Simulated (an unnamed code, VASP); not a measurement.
BN in VASP and in the unnamed code

```
CELL_PARAMETERS angstrom
2.50224 0.00000 0.00000
-1.25112 2.16701 0.00000
0.00000 0.00000 23.37539
ATOMIC_POSITIONS crystal
B 0.66667 0.33333 0.42850
B 0.33333 0.66667 0.57151
N 0.33333 0.66667 0.42843
N 0.00000 0.00000 0.57157
```

Alike in both runs: functional PBE; dispersion D3(BJ); k mesh 12 × 12 × 1; occupations gaussian, width 0.05 eV; no spin polarisation.

The unnamed code relaxed the structure, and its values are those at the end. VASP's run is a single point on that final structure, the one shown.

```csv
,VASP,unnamed code
version,VASP 6.6.1,unnamed code
potentials or method,"VASP PAW PBE potentials, release 64 (B, N)","scalar-relativistic, plane waves, PAW"
plane-wave cutoff (eV),520,420
valence electrons in the cell,16,16
```

|  | VASP | unnamed code | unnamed code less VASP |
| --- | --- | --- | --- |
| gap on the k mesh at the Fermi level (eV) | 4.50 | 4.51 | +0.007 |
| rms of the force components (eV/Å) | 0.005 | 0.004 | -0.0001 |

Cost of the runs:

|  | VASP | unnamed code |
| --- | --- | --- |
| wall time | not given | 14 s |
| run on | 1 core | 1 thread |
| processor | virtual AMD Turin | AMD EPYC 7R43 (Zen 3) |
| launch command | `mpirun -np 1 vasp_std > vasp.out` | `dft run input.yaml --threads 1 --pin off --max-ram 2211MiB --backend cpu --events-out ev --progress --plain --runs-dir out` |

Each run was timed once on a shared host, so it is rough. The unnamed code's time covers its whole relaxation, of 5 steps. The unnamed code was a development build.
